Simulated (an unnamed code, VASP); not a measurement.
**CdI2 in VASP and in the unnamed code**

```
Cd I
1.0
     4.24849    0.00000    0.00000
    -2.12424    3.67930    0.00000
     0.00000    0.00000   41.32746
Cd I
6 12
Direct
  0.33333 0.66667 0.25002
  0.00000 0.00000 0.41670
  0.00000 0.00000 0.08334
  0.00000 0.00000 0.58330
  0.00000 0.00000 0.91666
  0.66667 0.33333 0.74998
  0.66667 0.33333 0.37511
  0.33333 0.66667 0.12493
  0.66667 0.33333 0.87507
  0.33333 0.66667 0.95825
  0.66667 0.33333 0.54172
  0.33333 0.66667 0.45828
  0.33333 0.66667 0.79157
  0.66667 0.33333 0.20843
  0.00000 0.00000 0.70840
  0.33333 0.66667 0.62489
  0.00000 0.00000 0.29160
  0.66667 0.33333 0.04175
```

Alike in both runs: task single point; functional r2SCAN; k mesh 12 × 12 × 1; no spin polarisation.

|  | VASP | unnamed code |
| --- | --- | --- |
| version | VASP 6.6.1 | unnamed code |
| potentials or method | VASP PAW PBE potentials, release 64 (Cd, I) | plane waves, PAW |
| plane-wave cutoff (eV) | 550 | 500 |
| occupations | gaussian, width 0.01 eV | fixed |
| valence electrons in the cell | 156 | 324 |

```csv
,VASP,unnamed code,unnamed code less VASP
gap on the k mesh at the Fermi level (eV),2.70,2.72,+0.014
pressure (GPa),0.9,0.8,-0.10
rms of the force components (eV/Å),0.009,0.002,-0.0070
```

VASP's potentials were made for PBE, not for r2SCAN. Atom by atom the forces differ by 0.011 eV/Å (rms over components). VASP's potentials hold 156 valence electrons a cell and the unnamed code's 324, so a difference there can come from the potentials and not from the codes.

Neither program's run includes spin-orbit coupling.

How long it took:

- unnamed code: 24 s of wall time on 1 NVIDIA H100 GPU, with 2 threads of an AMD EPYC 7R13 (Zen 3).

Each time is that of a single run on a shared host, so it is rough. A run may also have computed things that aren't shown. The unnamed code was a development build.
